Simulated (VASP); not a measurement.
## CuPd: single point with LDA

Crystal: CuPd.

```xyz
2
Lattice="2.9330 0.0000 0.0000 0.0000 2.9330 0.0000 0.0000 0.0000 2.9330" Properties=species:S:1:pos:R:3 pbc="T T T"
Cu    0.0000    0.0000    0.0000
Pd    1.4665    1.4665    1.4665
```

```yaml
Program: VASP 6.6.1
Task: single point
Functional: LDA
Potentials_or_basis: VASP PAW LDA potentials, release 64 (Cu, Pd)
Cutoff: 600 eV
k_mesh: 6 × 6 × 6
Occupations: gaussian, width 0.1 eV
Spin: no spin polarisation
Dipole_correction: no
Further_INCAR_settings: ALGO = Normal; EDIFF = 1e-06; NBANDS = 18
```

The pressure is 0.6 GPa and the band gap on the k mesh is zero (an odd number of electrons rules out a gap without spin polarisation).

Levels at points of the mesh, in eV from the Fermi level:
| k point | band 6 | band 7 | band 8 | band 9 | band 10 | band 11 | band 12 | band 13 | band 14 | band 15 |
| --- | --- | --- | --- | --- | --- | --- | --- | --- | --- | --- |
| (0.00, 0.00, 0.00) | -2.82 | -1.37 | -1.37 | -0.29 | -0.29 | -0.29 | 8.91 | 8.91 | 8.91 | 16.44 |
| (0.50, 0.00, 0.00) | -2.49 | -2.32 | -2.32 | -1.92 | -1.26 | -0.84 | 1.01 | 14.74 | 16.26 | 16.26 |
| (0.50, 0.50, 0.00) | -1.53 | -1.28 | -0.42 | -0.13 | -0.13 | 0.53 | 0.53 | 7.02 | 7.07 | 15.64 |
| (0.50, 0.50, 0.50) | -3.04 | -1.51 | -1.51 | -0.36 | -0.36 | 6.39 | 7.98 | 7.98 | 7.98 | 9.54 |

It took 4.7 s on 1 thread of Intel Xeon 8481C, with other jobs on the host, peak memory 0.13 GiB.
